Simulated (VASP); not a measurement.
Crystal: Cs2TlF3.

```
CELL_PARAMETERS angstrom
4.70775 0.00000 0.00000
-2.35388 4.07703 0.00000
0.00000 0.00000 8.79833
ATOMIC_POSITIONS crystal
Cs 0.66667 0.33333 0.24807
Cs 0.66667 0.33333 0.75193
Tl 0.00000 0.00000 0.00000
F 0.00000 0.00000 0.50000
F 0.33333 0.66667 0.00000
F 0.33333 0.66667 0.50000
```

* Program: VASP 6.6.1
* Task: relaxation of cell and atoms
* Functional: PBEsol
* Potentials or basis: VASP PAW PBE potentials, release 64 (Cs_sv, Tl_d, F)
* Cutoff: 600 eV
* k mesh: 6 × 6 × 4
* Occupations: fermi-dirac, width 0.03 eV
* Spin: no spin polarisation

At the start: pressure -2.6 GPa; volume 28.15 Å³/atom.

Question: Where does the relaxation end?

Answer: Over 28 steps the energy falls by 416.0 meV/atom and the volume is 25.95 Å³/atom (-7.8 %); space group P-6m2 (No. 187, to 0.1 Å) before and after.

Step by step:
| step | energy change (eV) | largest force (eV/Å) | pressure (GPa) | volume (Å³) |
| --- | --- | --- | --- | --- |
| 1 | 0.0000 | 2.4869 | -2.60 | 168.87 |
| 2 | -0.9651 | 2.3675 | -2.77 | 157.80 |
| 3 | -0.9883 | 4.9397 | 6.77 | 125.77 |
| 4 | -1.4775 | 2.1025 | -2.08 | 148.02 |
| 5 | -1.9707 | 0.7907 | -0.16 | 136.79 |
| 6 | -1.9724 | 0.3770 | 0.42 | 135.00 |
| 7 | -1.9755 | 0.5408 | 0.20 | 135.66 |
| 8 | -2.0811 | 0.2587 | 0.53 | 135.54 |
| 9 | -2.2339 | 0.9315 | 2.34 | 134.68 |
| 10 | -2.2807 | 0.7951 | 2.15 | 135.63 |
| 11 | -2.3836 | 0.4540 | 1.76 | 138.34 |
| 12 | -2.4491 | 0.0281 | 1.56 | 143.20 |
| 13 | -2.4682 | 0.0809 | 1.05 | 145.45 |
| 14 | -2.4873 | 0.2001 | -0.01 | 150.80 |
| 15 | -2.4874 | 0.2069 | -0.06 | 151.13 |
| 16 | -2.4897 | 0.1203 | -0.02 | 151.28 |
| 17 | -2.4906 | 0.0233 | 0.03 | 151.45 |
| 18 | -2.4911 | 0.0195 | 0.05 | 151.58 |
| 19 | -2.4925 | 0.0086 | 0.08 | 151.94 |
| 20 | -2.4944 | 0.0143 | 0.14 | 152.67 |
| 21 | -2.4944 | 0.0640 | 0.33 | 154.09 |
| 22 | -2.4950 | 0.0415 | 0.25 | 153.41 |
| 23 | -2.4956 | 0.0136 | 0.17 | 154.07 |
| 24 | -2.4961 | 0.0364 | 0.00 | 155.27 |
| 25 | -2.4961 | 0.0309 | 0.05 | 155.14 |
| 26 | -2.4961 | 0.0341 | 0.02 | 155.22 |
| 27 | -2.4963 | 0.0197 | 0.01 | 155.42 |
| 28 | -2.4963 | 0.0009 | -0.01 | 155.71 |

Final structure:
```
Cs Tl F
1.0
     4.37831    0.00000    0.00000
    -2.18915    3.79173    0.00000
     0.00000    0.00000    9.37959
Cs Tl F
2 1 3
Cartesian
  2.1892 1.2639 3.1196
  2.1892 1.2639 6.2600
  0.0000 0.0000 0.0000
  0.0000 0.0000 4.6898
  0.0000 2.5278 0.0000
  0.0000 2.5278 4.6898
```

Caveat: the PAW data sets were made with another functional, which shifts forces and pressure a little.

Cost: the PBEsol cell relaxation behind this (6 atoms in its input) took 50 min of wall time on one MPI rank of Intel Xeon Platinum 8259CL (Skylake/Cascade Lake). Launch command: `mpirun -np 1 vasp_std > vasp.out`. The host was shared, so the time is rough.
